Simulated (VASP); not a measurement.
# Hf4Br (R-3m) in VASP: a series of runs, part 2 of 2

VASP 6.6.1. Earlier steps stand in the parts before.

## (5) Single point, PBE

This run uses another cell than the first one, of 29.86 Å³/atom.

Contents of INCAR:

```
  ALGO = Normal
  EDIFF = 1E-7
  ENCUT = 520
  GGA = PE
  ISIF = 2
  ISMEAR = 0
  LASPH = T
  LCHARG = F
  LREAL = F
  LWAVE = F
  NBANDS = 32
  NELM = 100
  PREC = Accurate
  SIGMA = 0.1
```

Contents of KPOINTS:

```
k-points
0
Gamma
  6 6 6
```

Contents of POSCAR:

```
Hf4Br
1.0
    2.9986992584      1.7312998241      4.7935841378
   -2.9986992584      1.7312998241      4.7935841378
    0.0000000000     -3.4625996481      4.7935841378
Hf Br
4 1
Direct
    0.5000000000      0.5000000000      0.5000000000
    0.5000000000      0.5000000000      0.0000000000
    0.0000000000      0.5000000000      0.5000000000
    0.5000000000      0.0000000000      0.5000000000
    0.0000000000      0.0000000000      0.0000000000
```

Potentials or basis: VASP PAW PBE potentials, release 64 (Hf_pv, Br).

Launch:

```console
> cat potpaw_PBE.64/Hf_pv/POTCAR potpaw_PBE.64/Br/POTCAR > POTCAR
> mpirun -np 1 vasp_std > vasp.out
```

OUTCAR:

```text
EDIFF = 1E-7
   ENCUT = 520
   GGA = PE
   ISIF = 2
   ISMEAR = 0
   LASPH = T
   LREAL = F
   NELM = 100
   PREC = Accurate

 ion  position               nearest neighbor table
   1  0.500  0.500  0.500-   2 2.96   2 2.96   4 2.96   3 2.96   4 2.96   3 2.96
   2  0.500  0.500  0.000-   1 2.96   1 2.96   5 3.00   5 3.00   4 3.00   3 3.00   3 3.00   4 3.00

   3  0.000  0.500  0.500-   1 2.96   1 2.96   4 3.00   4 3.00   5 3.00   5 3.00   2 3.00   2 3.00

   4  0.500  0.000  0.500-   1 2.96   1 2.96   3 3.00   3 3.00   2 3.00   5 3.00   2 3.00   5 3.00

   5  0.000  0.000  0.000-   2 3.00   2 3.00   3 3.00   3 3.00   4 3.00   4 3.00

  LATTYP: Found a trigonal (rhomboedric) cell.
 ALAT       =     5.9133784937
 COS(alpha) =     0.4856905962

  Lattice vectors:

 A1 = (   2.9986992584,   1.7312998241,   4.7935841378)
 A2 = (  -2.9986992584,   1.7312998241,   4.7935841378)
 A3 = (   0.0000000000,  -3.4625996481,   4.7935841378)

Analysis of symmetry for initial positions (statically):
=====================================================================
 Subroutine PRICEL returns:
[... 173 lines left out ...]
  ---------------------------------------------------
  free energy    TOTEN  =       -36.03526385 eV

  energy without entropy =      -35.99449987  energy(sigma->0) =      -36.01488186

 E-fermi :   2.8723     XC(G=0):  -9.4271

 val. band max:        2.8696805193   @ k =   0.5000   0.1667   0.0000
 cond. band min:       2.8744459862   @ k =   0.5000   0.3333   0.1667
 fundamental gap:      0.0047654669
 Fermi energy:         2.8723403644

 k-point     1 :       0.0000    0.0000    0.0000
  band No.  band energies     occupation
      1     -28.4156      2.00000
      2     -28.2555      2.00000
      3     -28.2555      2.00000
      4     -28.1184      2.00000
      5     -28.0201      2.00000
      6     -28.0201      2.00000
[... 829 lines left out ...]
     31       4.7522      0.00000
     32       5.1415      0.00000

 [... further k-points ...]
[... 5 lines left out ...]
  --------------------------------------------------------------------------------------
  -------------------------------------------------------------------------------------
  Total       -0.4709411     -0.4709411     -0.3610590      0.0000000     -0.0000000      0.0000000
  in kB       -5.0531285     -5.0531285     -3.8741098      0.0000000     -0.0000000      0.0000000
  external PRESSURE =      -4.6601223 kB  Pullay stress =       0.0000000 kB

 VOLUME and BASIS-vectors are now :
 -----------------------------------------------------------------------------
  energy-cutoff  :      520.00
  volume of cell :      149.32
      direct lattice vectors                 reciprocal lattice vectors
     2.998699258  1.731299824  4.793584138     0.166738961  0.096266784  0.069537391
    -2.998699258  1.731299824  4.793584138    -0.166738961  0.096266784  0.069537391
     0.000000000 -3.462599648  4.793584138     0.000000000 -0.192533569  0.069537391

 POSITION                                       TOTAL-FORCE (eV/Angst)
 -----------------------------------------------------------------------------------
      0.00000      0.00000      7.19038        -0.000000     -0.000000      0.000000
      0.00000      1.73130      4.79358         0.000000     -0.000000     -0.000000
     -1.49935     -0.86565      4.79358         0.000000      0.000000     -0.000000
      1.49935     -0.86565      4.79358        -0.000000      0.000000      0.000000
      0.00000      0.00000      0.00000         0.000000     -0.000000     -0.000000
 -----------------------------------------------------------------------------------
    total drift:                               -0.000000      0.000000     -0.000000

  FREE ENERGIE OF THE ION-ELECTRON SYSTEM (eV)
  ---------------------------------------------------
  free  energy   TOTEN  =       -36.0352638549 eV

  energy  without entropy=      -35.9944998708  energy(sigma->0) =      -36.01488186
```

OSZICAR:

```text
N       E                     dE             d eps       ncg     rms          rms(c)
DAV:   1     0.205206985939E+03    0.20521E+03   -0.24504E+04  2104   0.131E+03
DAV:   2    -0.224876131841E+02   -0.22769E+03   -0.21525E+03  2408   0.322E+02
DAV:   3    -0.373312087925E+02   -0.14844E+02   -0.13898E+02  2752   0.508E+01
DAV:   4    -0.377934953297E+02   -0.46229E+00   -0.45433E+00  2616   0.953E+00
DAV:   5    -0.378104377207E+02   -0.16942E-01   -0.16909E-01  2840   0.147E+00    0.702E+01
DAV:   6    -0.363513661409E+02    0.14591E+01   -0.15365E+00  2696   0.630E+00    0.354E+01
DAV:   7    -0.360449001410E+02    0.30647E+00   -0.14399E+00  2624   0.585E+00    0.511E+00
DAV:   8    -0.360410326810E+02    0.38675E-02   -0.21020E-01  2624   0.233E+00    0.283E+00
DAV:   9    -0.360366392348E+02    0.43934E-02   -0.42390E-02  2728   0.107E+00    0.509E-01
DAV:  10    -0.360353345316E+02    0.13047E-02   -0.10299E-02  2472   0.495E-01    0.318E-01
DAV:  11    -0.360352593143E+02    0.75217E-04   -0.11909E-03  2544   0.185E-01    0.847E-02
DAV:  12    -0.360352576702E+02    0.16442E-05   -0.14226E-04  2728   0.547E-02    0.453E-02
DAV:  13    -0.360352639883E+02   -0.63181E-05   -0.22136E-05  2696   0.207E-02    0.265E-02
DAV:  14    -0.360352641714E+02   -0.18309E-06   -0.50443E-06  2656   0.764E-03    0.109E-02
DAV:  15    -0.360352638688E+02    0.30261E-06   -0.14078E-06  2440   0.614E-03    0.261E-03
DAV:  16    -0.360352638549E+02    0.13869E-07   -0.13381E-07  1712   0.211E-03
   1 F= -.36035264E+02 E0= -.36014882E+02  d E =-.407640E-01
```

stdout:

```text
POSCAR found type information on POSCAR HfBr
 POSCAR found :  2 types and       5 ions
 scaLAPACK will be used
 LDA part: xc-table for (Slater+PW92), standard interpolation
 POSCAR, INCAR and KPOINTS ok, starting setup
 FFT: planning ... GRIDC
 FFT: planning ... GRID_SOFT
 FFT: planning ... GRID
 WAVECAR not read
 entering main loop
```

It took 6.3 min on 1 thread of Intel Xeon 8259CL, shared host; peak memory 0.39 GiB.

Results:

```yaml
Free_energy: -36.0353 eV
Pressure: -0.5 GPa
Band_gap_on_the_k_mesh: zero (an odd number of electrons rules out a gap without spin polarisation)
```

Levels at points of the mesh, in eV from the Fermi level:
```
           k point  band 20  band 21  band 22  band 23  band 24  band 25  band 26  band 27
(0.00, 0.00, 0.00)    -2.19    -1.93    -1.09    -1.09    -0.50    -0.50     0.26     2.43
(0.50, 0.00, 0.00)    -1.12    -0.99    -0.72     0.10     0.17     0.54     0.58     0.70
(0.50, 0.50, 0.00)    -0.64    -0.33    -0.18    -0.14     0.27     0.31     0.36     0.53
(0.50, 0.50, 0.50)    -1.32    -0.91    -0.16    -0.16    -0.12     0.31     0.91     1.21
```

Caveat: spin-orbit coupling is left out, which moves the levels of the heavy elements.

## (6) Relaxation of cell and atoms, PBE

This run uses another cell than the first one, of 29.50 Å³/atom.

Contents of INCAR:

```
SYSTEM = Hf4Br
PREC     = Accurate       ! precision mode
ENCUT    = 600            ! plane-wave cutoff, eV
EDIFF    = 1E-6           ! SCF threshold, eV
ISMEAR   = 0              ! smearing method
SIGMA    = 0.1            ! smearing width, eV
LREAL    = .False.        ! projectors in reciprocal space
LASPH    = .True.         ! aspherical terms in the spheres
NELM     = 60             ! most SCF steps
ALGO     = Normal         ! electronic algorithm
ISIF     = 3              ! what is computed and relaxed
LWAVE    = .False.        ! write WAVECAR
LCHARG   = .False.        ! write CHGCAR
GGA      = PE             ! functional
IBRION   = 2              ! ionic algorithm
NSW      = 90             ! ionic steps
EDIFFG   = -0.04          ! ionic threshold
```

Contents of KPOINTS:

```
Automatic mesh
0
Gamma
  6 6 6
  0 0 0
```

Edit POSCAR of step 5 so:

```diff
@@ -2,5 +2,5 @@
 1.0
-    2.9986992584      1.7312998241      4.7935841378
-   -2.9986992584      1.7312998241      4.7935841378
-    0.0000000000     -3.4625996481      4.7935841378
+    2.9867157020      1.7243811146      4.7739812797
+   -2.9867157020      1.7243811146      4.7739812797
+    0.0000000000     -3.4487622291      4.7739812797
 Hf Br
```

Potentials or basis: VASP PAW PBE potentials, release 64 (Hf_pv, Br).

Launch:

```console
> cat potpaw_PBE.64/Hf_pv/POTCAR potpaw_PBE.64/Br/POTCAR > POTCAR
> mpirun -np 1 vasp_std > vasp.out
```

It took 5.6 min on 1 thread of Intel Xeon 8259CL, shared host; peak memory 0.41 GiB.

It converged, with:

| Item | Value |
| --- | --- |
| Free energy | -36.0375 eV |
| Pressure after relaxing | 0.1 GPa |
| Band gap on the k mesh | zero (an odd number of electrons rules out a gap without spin polarisation) |

Final structure:
```yaml
crystal:
  lattice:
    - [2.98672, 1.72438, 4.77398]
    - [-2.98672, 1.72438, 4.77398]
    - [0.00000, -3.44876, 4.77398]
  atoms:
    - { symbol: Hf, position: [0.50000, 0.50000, 0.50000] }
    - { symbol: Hf, position: [0.50000, 0.50000, 0.00000] }
    - { symbol: Hf, position: [0.00000, 0.50000, 0.50000] }
    - { symbol: Hf, position: [0.50000, 0.00000, 0.50000] }
    - { symbol: Br, position: [0.00000, 0.00000, 0.00000] }
```

Levels at points of the mesh, in eV from the Fermi level:
```
           k point  band 19  band 20  band 21  band 22  band 23  band 24  band 25  band 26  band 27  band 28
(0.00, 0.00, 0.00)    -2.48    -2.22    -1.95    -1.11    -1.11    -0.51    -0.51     0.28     2.50     2.92
(0.50, 0.00, 0.00)    -1.35    -1.13    -1.00    -0.73     0.09     0.18     0.55     0.58     0.71     0.98
(0.50, 0.50, 0.00)    -0.80    -0.66    -0.34    -0.18    -0.13     0.30     0.32     0.35     0.55     0.89
(0.50, 0.50, 0.50)    -2.04    -1.29    -0.92    -0.17    -0.17    -0.11     0.32     0.92     1.23     1.23
```

Caveat: spin-orbit coupling is left out, which moves the levels of the heavy elements.

## (7) The runs side by side

| task | cell | k mesh | cutoff (eV) | gap on the mesh (eV) | pressure (GPa) | relaxed volume (Å³/atom) |
| --- | --- | --- | --- | --- | --- | --- |
| single point | a = 5.010 Å, angles 86.3°, 5 atoms | 3 × 3 × 3 | 520 | none | 11.7 | - |
| single point | a = 5.889 Å, angles 60.9°, 5 atoms | 3 × 3 × 3 | 520 | none | -0.1 | - |
| relaxation of cell and atoms | relaxed from a = 5.010 Å, angles 86.3°, 5 atoms | 3 × 3 × 3 | 600 | none | 0.0 | 29.42 |
| single point | a = 5.913 Å, angles 60.9°, 5 atoms | 6 × 6 × 6 | 520 | none | -0.5 | - |
| relaxation of cell and atoms | relaxed from a = 5.889 Å, angles 60.9°, 5 atoms | 6 × 6 × 6 | 600 | none | 0.1 | 29.50 |

Alike in all rows: level PBE; potentials or basis VASP PAW PBE potentials, release 64 (Hf_pv, Br); no spin polarisation; smearing gaussian 0.1 eV.

Caveats: some runs use coarse meshes; spin-orbit coupling is left out, which moves the levels of the heavy elements; the volume moved by over 15 % at a fixed basis, so the end points are rough (at least some runs).

Total energies depend on the potentials used, so only differences within one code and one set of settings carry meaning.

The gap in the log of VASP goes by the Fermi energy; the results here count the filled bands.